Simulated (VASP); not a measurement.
# GaSb (R3m) in VASP: single point with HSE06

Aim: the single point of GaSb with HSE06.

Everything below comes from runs of VASP 6.6.1. Logs are shortened: lines on timing, memory, paths and dates and some standing lists are left out, and cuts for length are marked.

## 1. The cell of the first run

It takes space group R3m (No. 160, trigonal). Conventional cell: a = 4.323 Å, b = 4.323 Å, c = 10.565 Å, α = 90.00°, β = 90.00°, γ = 120.00°. Ga (site symmetry 3m) has 4 Sb at 2.65 Å within 3.5 Å. Within 3.5 Å of Sb (site symmetry 3m) lie 4 Ga at 2.65 Å.

## 2. Single point, HSE06

POSCAR

```
GaSb
1.0
    3.0566970000     -3.0566970000      0.0000000000
    0.0000000000      3.0566970000     -3.0566970000
    6.0999530000      6.0999530000      6.0999530000
Ga Sb
3 3
Direct
    0.0000000000      0.0000000000      0.9998060000
    0.3333330000      0.6666670000      0.3331390000
    0.6666670000      0.3333330000      0.6664720000
    0.0000000000      0.0000000000      0.2501940000
    0.3333330000      0.6666670000      0.5835280000
    0.6666670000      0.3333330000      0.9168610000
```

INCAR.step1

```
SYSTEM = GaSb
PREC = Accurate
ENCUT = 400
EDIFF = 1E-5
ISMEAR = -1
SIGMA = 0.05
LREAL = .FALSE.
LASPH = .TRUE.
NELM = 120
ALGO = Normal
ISIF = 2
LWAVE = .TRUE.
LCHARG = .FALSE.
NBANDS = 36
GGA = PE
GGA_COMPAT = .FALSE.
```

INCAR.step2

```
SYSTEM = GaSb
PREC = Accurate
ENCUT = 400
EDIFF = 1E-6
ISMEAR = -1
SIGMA = 0.05
LREAL = .FALSE.
LASPH = .TRUE.
NELM = 120
ALGO = Normal
ISIF = 2
LWAVE = .FALSE.
LCHARG = .FALSE.
GGA = PE
LHFCALC = .TRUE.
HFSCREEN = 0.2079
PRECFOCK = Normal
NBANDS = 36
ISTART = 1
GGA_COMPAT = .FALSE.
```

KPOINTS

```
Automatic mesh
0
G
  4 4 2
  0 0 0
```

Potentials or basis: VASP PAW PBE potentials, release 64 (Ga_d, Sb).

Run with:

```bash
$ cat potpaw_PBE.64/Ga_d/POTCAR potpaw_PBE.64/Sb/POTCAR > POTCAR
$ cp INCAR.step1 INCAR
$ mpirun -np 1 vasp_std > vasp.out
$ cp INCAR.step2 INCAR
$ mpirun -np 1 vasp_std > vasp.out
```

OUTCAR:

```text
SYSTEM = GaSb
   PREC = Accurate
   ENCUT = 400
   EDIFF = 1E-6
   ISMEAR = -1
   LREAL = .FALSE.
   LASPH = .TRUE.
   NELM = 120
   ISIF = 2
   GGA = PE
   LHFCALC = .TRUE.
   HFSCREEN = 0.2079
   PRECFOCK = Normal
   ISTART = 1

 ion  position               nearest neighbor table
   1  0.000  0.000  1.000-   6 2.65   6 2.65   6 2.65   4 2.65
   2  0.333  0.667  0.333-   4 2.65   4 2.65   4 2.65   5 2.65
   3  0.667  0.333  0.666-   5 2.65   5 2.65   5 2.65   6 2.65
   4  0.000  0.000  0.250-   2 2.65   2 2.65   2 2.65   1 2.65
   5  0.333  0.667  0.584-   3 2.65   3 2.65   3 2.65   2 2.65
   6  0.667  0.333  0.917-   1 2.65   1 2.65   1 2.65   3 2.65

  LATTYP: Found a hexagonal cell.
 ALAT       =     4.3228223535
 C/A-ratio  =     2.4441042578

  Lattice vectors:

 A1 = (   3.0566970000,  -3.0566970000,   0.0000000000)
 A2 = (   0.0000000000,   3.0566970000,  -3.0566970000)
 A3 = (   6.0999530000,   6.0999530000,   6.0999530000)

Analysis of symmetry for initial positions (statically):
=====================================================================
 Subroutine PRICEL returns following result:

  LATTYP: Found a trigonal (rhomboedric) cell.
 ALAT       =     4.3164842140
 COS(alpha) =     0.4985308165

  Lattice vectors:

 A1 = (   3.0522136145,  -0.0044803289,   3.0522136145)
 A2 = (   3.0522136145,   3.0522166711,  -0.0044833855)
 A3 = (  -0.0044742289,   3.0522166577,   3.0522227711)

   3 primitive cells build up your supercell.

 Routine SETGRP: Setting up the symmetry group for a
 hexagonal supercell.

 Subroutine GETGRP returns: Found  6 space group operations
 (whereof  6 operations were pure point group operations)
 out of a pool of 24 trial point group operations.

The static configuration has the point symmetry C_3v.

Analysis of symmetry for dynamics (positions and initial velocities):
=====================================================================
 Subroutine PRICEL returns following result:

  LATTYP: Found a trigonal (rhomboedric) cell.
 ALAT       =     4.3164842140
 COS(alpha) =     0.4985308165

  Lattice vectors:

 A1 = (   3.0522136145,  -0.0044803289,   3.0522136145)
 A2 = (   3.0522136145,   3.0522166711,  -0.0044833855)
 A3 = (  -0.0044742289,   3.0522166577,   3.0522227711)

   3 primitive cells build up your supercell.

 Routine SETGRP: Setting up the symmetry group for a
 hexagonal supercell.

 Subroutine GETGRP returns: Found  6 space group operations
 (whereof  6 operations were pure point group operations)
 out of a pool of 24 trial point group operations.

The dynamic configuration has the point symmetry C_3v.

 Subroutine INISYM returns: Found  6 space group operations
 (whereof  6 operations are pure point group operations),
 and found     3 'primitive' translations

----------------------------------------------------------------------------------------

                                     Primitive cell

  volume of cell :      56.9942

  direct lattice vectors                    reciprocal lattice vectors
     3.052213614 -0.004480329  3.052213614     0.163696056 -0.163455441  0.163695075
     3.052213614  3.052216671 -0.004483386     0.163695402  0.163695402 -0.163455114
    -0.004474229  3.052216658  3.052222771    -0.163455114  0.163695402  0.163695402

  length of vectors
     4.316484214  4.316486379  4.316492834     0.283390468  0.283390090  0.283390090

  position of ions in fractional coordinates (direct lattice)
     0.999806000  0.999806000  0.999806000
     0.250194000  0.250194000  0.250194000

  ion indices of the primitive-cell ions
   primitive index   ion index
                 1           1
                 2           4

----------------------------------------------------------------------------------------

 KPOINTS: Automatic mesh

Automatic generation of k-mesh.
 Grid dimensions read from file:
 generate k-points for:    4    4    2

 Generating k-lattice:

  Cartesian coordinates                     Fractional coordinates (reciprocal lattice)
     0.054525086 -0.027262543 -0.027262543     0.250000000  0.000000000  0.000000000
     0.027262543  0.027262543 -0.054525086     0.000000000  0.250000000  0.000000000
     0.027322615  0.027322615  0.027322615     0.000000000  0.000000000  0.500000000

  Length of vectors
     0.066779319  0.066779319  0.047324157

  Shift w.r.t. Gamma in fractional coordinates (k-lattice)
     0.000000000  0.000000000  0.000000000

 Subroutine IBZKPT returns following result:
 ===========================================

 Found      8 irreducible k-points:

 Following reciprocal coordinates:
            Coordinates               Weight
  0.000000  0.000000  0.000000      1.000000
  0.250000  0.000000  0.000000      6.000000
  0.500000  0.000000  0.000000      3.000000
  0.250000  0.250000  0.000000      6.000000
  0.000000  0.000000  0.500000      1.000000
  0.250000  0.000000  0.500000      6.000000
  0.500000  0.000000  0.500000      3.000000
  0.250000  0.250000  0.500000      6.000000
   k-points           NKPTS =      8   k-points in BZ     NKDIM =     32   number of bands    NBANDS=     36
   number of dos      NEDOS =    301   number of ions     NIONS =      6
   total plane-waves  NPLWV =  54880
   dimension x,y,z NGX =    28 NGY =   28 NGZ =   70
   dimension x,y,z NGXF=    56 NGYF=   56 NGZF=  140
   ions per type =               3   3
   NGX,Y,Z   is equivalent  to a cutoff of  10.77, 10.77, 11.01 a.u.
   NGXF,Y,Z  is equivalent  to a cutoff of  21.54, 21.54, 22.03 a.u.
 SYSTEM =  GaSb
   PREC   = accura    normal or accurate (medium, high low for compatibility)
   ISTART =      1    job   : 0-new  1-cont  2-samecut
   ICHARG =      0    charge: 1-file 2-atom 10-const
   ISPIN  =      1    spin polarized calculation?
   LNONCOLLINEAR =      F non collinear calculations
   LSORBIT =      F    spin-orbit coupling
   LASPH  =      T    aspherical Exc in radial PAW
   ENCUT  =  400.0 eV  29.40 Ry    5.42 a.u.   7.05  7.05 17.23*2*pi/ulx,y,z
   NELM   =    120;   NELMIN=  2; NELMDL=  0     # of ELM steps
   EDIFF  = 0.1E-05   stopping-criterion for ELM
   LREAL  =      F    real-space projection
   EDIFFG = 0.1E-04   stopping-criterion for IOM
   NSW    =      0    number of steps for IOM
   IBRION =     -1    ionic relax: 0-MD 1-quasi-New 2-CG
   NFREE  =      0    steps in history (QN), initial steepest desc. (CG)
   ISIF   =      2    stress and relaxation
   ISYM   =      3    0-nonsym 1-usesym 2-fastsym
   POTIM  = 0.5000    time-step for ionic-motion
   TEBEG  =    0.0;   TEEND  =   0.0 temperature during run
   PSTRESS=    0.0 pullay stress
   NELECT =      54.0000    total number of electrons
   NUPDOWN=      -1.0000    fix difference up-down
   EMIN   =  10.00;   EMAX   =-10.00  energy-range for DOS
   EFERMI =   0.00;   METHOD = LEGACY
   ISMEAR =    -1;   SIGMA  =   0.05  broadening in eV -4-tet -1-fermi 0-gaus
   EFERMI_NEDOS =   21; number of points for ismear=-14 and -15
   IALGO  =     38    algorithm
   IMIX   =      1    mixing-type and parameters
     AMIX     =   0.40;   BMIX     =  1.00
     AMIX_MAG =   1.60;   BMIX_MAG =  1.00
  volume/ion in A,a.u.               =      28.50       192.31
  Fermi-wavevector in a.u.,A,eV,Ry     =   1.114864  2.106788 16.910978  1.242922
  Thomas-Fermi vector in A             =   2.251463
   LORBIT       =      0    0 simple, 1 ext, 2 COOP (PROOUT), +10 PAW based schemes
   GGA     = PE    functional components
   LHFCALC =     T    Hartree Fock is set to
   PRECFOCK=normal    Normal, Fast or Accurate (Low or Medium for compatibility)
   ENCUT4O =  -1.0   cutoff for four orbital integrals eV
   NKREDX  =     1    reduce k-point grid by
   NKREDY  =     1    reduce k-point grid by
   NKREDZ  =     1    reduce k-point grid by
   AEXX    =    0.2500 exact exchange contribution
   HFSCREEN=    0.2079 screening length (either q_TF or 0.3 A-1)
   HFSCREENC=   0.2079 screening length for correlation (either q_TF or 0.3 A-1)
   ENCUTFOCK=  -1.0 apply spherical cutoff to Coloumb kernel
   IVDW    =     0    specifies the selected vdW correction
   LEPSILON=     F    determine dielectric tensor
   LRPA    =     F    only Hartree local field effects (RPA)
 non-spin polarized calculation
  energy-cutoff  :      400.00
  volume of cell :      170.98
 maximum number of plane-waves:      3128
  NGX = 24; NGY = 24; NGZ = 54

 number of electron      53.9999987 magnetization

 Free energy of the ion-electron system (eV)
  ---------------------------------------------------
  ext. energy  EPLUGINS =         0.00000000
  ---------------------------------------------------
  free energy    TOTEN  =       -26.58856219 eV

  energy without entropy =      -26.58854701  energy(sigma->0) =      -26.58855460

 E-fermi :   5.0017     XC(G=0):  -7.5880

 val. band max:        4.5634188526   @ k =   0.0000   0.0000   0.0000
 cond. band min:       5.4228766306   @ k =   0.0000   0.0000   0.0000
 fundamental gap:      0.8594577780
 Fermi energy:         5.0017453369

 k-point     1 :       0.0000    0.0000    0.0000
  band No.  band energies     occupation
      1     -13.1620      2.00000
      2     -13.1620      2.00000
      3     -13.1481      2.00000
      4     -13.1439      2.00000
      5     -13.1439      2.00000
      6     -13.1352      2.00000
[... 28 lines left out ...]
     35       9.0345      0.00000
     36       9.0345      0.00000

 k-point     2 :       0.2500    0.0000    0.0000
  band No.  band energies     occupation
      1     -13.1702      2.00000
      2     -13.1655      2.00000
      3     -13.1535      2.00000
      4     -13.1424      2.00000
      5     -13.1381      2.00000
      6     -13.1327      2.00000
[... 28 lines left out ...]
     35      10.0413      0.00000
     36      10.1159      0.00000

 k-point     3 :       0.5000    0.0000    0.0000
  band No.  band energies     occupation
      1     -13.1789      2.00000
      2     -13.1658      2.00000
      3     -13.1658      2.00000
      4     -13.1346      2.00000
      5     -13.1346      2.00000
      6     -13.1312      2.00000
[... 28 lines left out ...]
     35      10.1179      0.00000
     36      11.3960      0.00000

 k-point     4 :       0.2500    0.2500    0.0000
  band No.  band energies     occupation
      1     -13.1719      2.00000
      2     -13.1719      2.00000
      3     -13.1636      2.00000
      4     -13.1355      2.00000
      5     -13.1324      2.00000
      6     -13.1295      2.00000
[... 28 lines left out ...]
     35      10.3795      0.00000
     36      10.3988      0.00000

 k-point     5 :       0.0000    0.0000    0.5000
  band No.  band energies     occupation
      1     -13.1668      2.00000
      2     -13.1527      2.00000
      3     -13.1527      2.00000
      4     -13.1407      2.00000
      5     -13.1407      2.00000
      6     -13.1407      2.00000
[... 28 lines left out ...]
     35       8.9950      0.00000
     36       8.9950      0.00000

 k-point     6 :       0.2500    0.0000    0.5000
  band No.  band energies     occupation
      1     -13.1708      2.00000
      2     -13.1629      2.00000
      3     -13.1573      2.00000
      4     -13.1384      2.00000
      5     -13.1379      2.00000
      6     -13.1355      2.00000
[... 28 lines left out ...]
     35      10.8297      0.00000
     36      10.9291      0.00000

 k-point     7 :       0.5000    0.0000    0.5000
  band No.  band energies     occupation
      1     -13.1743      2.00000
      2     -13.1743      2.00000
      3     -13.1628      2.00000
      4     -13.1371      2.00000
      5     -13.1348      2.00000
      6     -13.1280      2.00000
[... 28 lines left out ...]
     35      11.8336      0.00000
     36      12.0030      0.00000

 k-point     8 :       0.2500    0.2500    0.5000
  band No.  band energies     occupation
      1     -13.1730      2.00000
      2     -13.1674      2.00000
      3     -13.1674      2.00000
      4     -13.1330      2.00000
      5     -13.1330      2.00000
      6     -13.1302      2.00000
[... 28 lines left out ...]
     35       9.9345      0.00000
     36       9.9352      0.00000

------------------------ aborting loop because EDIFF is reached ----------------------------------------

  FORCE on cell =-STRESS in cart. coord.  units (eV):
  Direction    XX          YY          ZZ          XY          YZ          ZX
  --------------------------------------------------------------------------------------
  -------------------------------------------------------------------------------------
  Total        0.2816423      0.2816423      0.2816423     -0.3020138     -0.3020138     -0.3020138
  in kB        2.6391008      2.6391008      2.6391008     -2.8299895     -2.8299895     -2.8299895
  external PRESSURE =       2.6391008 kB  Pullay stress =       0.0000000 kB

 VOLUME and BASIS-vectors are now :
 -----------------------------------------------------------------------------
  energy-cutoff  :      400.00
  volume of cell :      170.98
      direct lattice vectors                 reciprocal lattice vectors
     3.056697000 -3.056697000  0.000000000     0.218100344 -0.109050172 -0.109050172
     0.000000000  3.056697000 -3.056697000     0.109050172  0.109050172 -0.218100344
     6.099953000  6.099953000  6.099953000     0.054645230  0.054645230  0.054645230

 POSITION                                       TOTAL-FORCE (eV/Angst)
 -----------------------------------------------------------------------------------
      6.09877      6.09877      6.09877         0.011595      0.011595      0.011595
      3.05103      3.05103     -0.00567         0.011595      0.011595      0.011595
      6.10325      3.04655      3.04655         0.011595      0.011595      0.011595
      1.52617      1.52617      1.52617        -0.011595     -0.011595     -0.011595
      4.57839      4.57839      1.52169        -0.011595     -0.011595     -0.011595
      7.63061      4.57391      4.57391        -0.011595     -0.011595     -0.011595
 -----------------------------------------------------------------------------------
    total drift:                                0.001033      0.001112      0.001056

  FREE ENERGIE OF THE ION-ELECTRON SYSTEM (eV)
  ---------------------------------------------------
  free  energy   TOTEN  =       -26.5885621912 eV

  energy  without entropy=      -26.5885470116  energy(sigma->0) =      -26.58855460
```

Wall time 1.8 h (1 thread of Intel Xeon 8259CL, shared host); peak memory 0.4 GiB.

What came out:

```yaml
Free_energy: -26.5886 eV
Pressure: 0.3 GPa
Largest_force: 0.020 eV/Å
Band_gap_on_the_k_mesh: 0.86 eV
```

Forces on the atoms (eV/Å):
```
Ga   0.012  0.012  0.012
Ga   0.012  0.012  0.012
Ga   0.012  0.012  0.012
Sb  -0.012 -0.012 -0.012
Sb  -0.012 -0.012 -0.012
Sb  -0.012 -0.012 -0.012
```

Stress tensor (GPa, compression positive):
```
 0.26 -0.28 -0.28
-0.28  0.26 -0.28
-0.28 -0.28  0.26
```

Caveat: the PAW data sets were made with another functional, which shifts forces and pressure a little; spin-orbit coupling is left out, which moves the levels of the heavy elements.
